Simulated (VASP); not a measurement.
Write the native input for VASP 6.6.1 that does the following.

| Quantity | Value |
| --- | --- |
| Task | relaxation of cell and atoms |
| Functional | PBE |
| Potentials or basis | VASP PAW PBE potentials, release 64 (B, C) |
| Cutoff | 600 eV |
| k mesh | 18 × 18 × 10 |
| Occupations | gaussian, width 0.1 eV |
| Spin | no spin polarisation |
| Dipole correction | no |
| Further INCAR settings | ALGO = Normal; EDIFF = 1e-06; IBRION = 2; EDIFFG = -0.01; NSW = 100; ISIF = 3 |

The structure of B2C lies in POSCAR:

```
B2C
1.0
    2.6244497575      0.0000000000      0.0000000000
   -1.3122248787      2.2728401609      0.0000000000
    0.0000000000      0.0000000000      3.3288020710
B C
2 1
Direct
    0.0000000000      0.0000000000      0.7452180371
    0.0000000000      0.0000000000      0.2547819629
    0.3333333333      0.6666666667      0.5000000000
```

The cell was generated, and may not be a known phase.

The input as run:

INCAR

```
  PREC = Accurate
  ENCUT = 600
  EDIFF = 1E-6
  ISMEAR = 0
  SIGMA = 0.1
  LREAL = False
  LASPH = True
  NELM = 100
  ALGO = Normal
  ISIF = 3
  LWAVE = False
  LCHARG = False
  GGA = PE
  IBRION = 2
  NSW = 100
  EDIFFG = -0.01
```

KPOINTS

```
regular mesh
0
Gamma
  18 18 10
```

Potentials or basis: VASP PAW PBE potentials, release 64 (B, C).

The run is started by

```bash
$ cat potpaw_PBE.64/B/POTCAR potpaw_PBE.64/C/POTCAR > POTCAR
$ mpirun -np 1 vasp_std > vasp.out
```

It gave:

```
Relaxed volume                        : 6.62 Å³/atom
Relaxed cell                          : a = 2.623 Å, b = 2.623 Å, c = 3.331 Å, α = 90.00°, β = 90.00°, γ = 120.00°
Space group after relaxing (to 0.1 Å) : P-6m2 (No. 187)
Energy gained by relaxing             : 0.0 meV/atom
Ionic steps                           : 5
Pressure after relaxing               : 0.0 GPa
Band gap on the k mesh                : zero (bands 5 and 6 overlap by 3.76 eV)
```

Run time: 3.2 min on 1 thread of AMD EPYC 7R43 64-Core Processor (Zen 3) (shared host), peak memory 0.14 GiB.
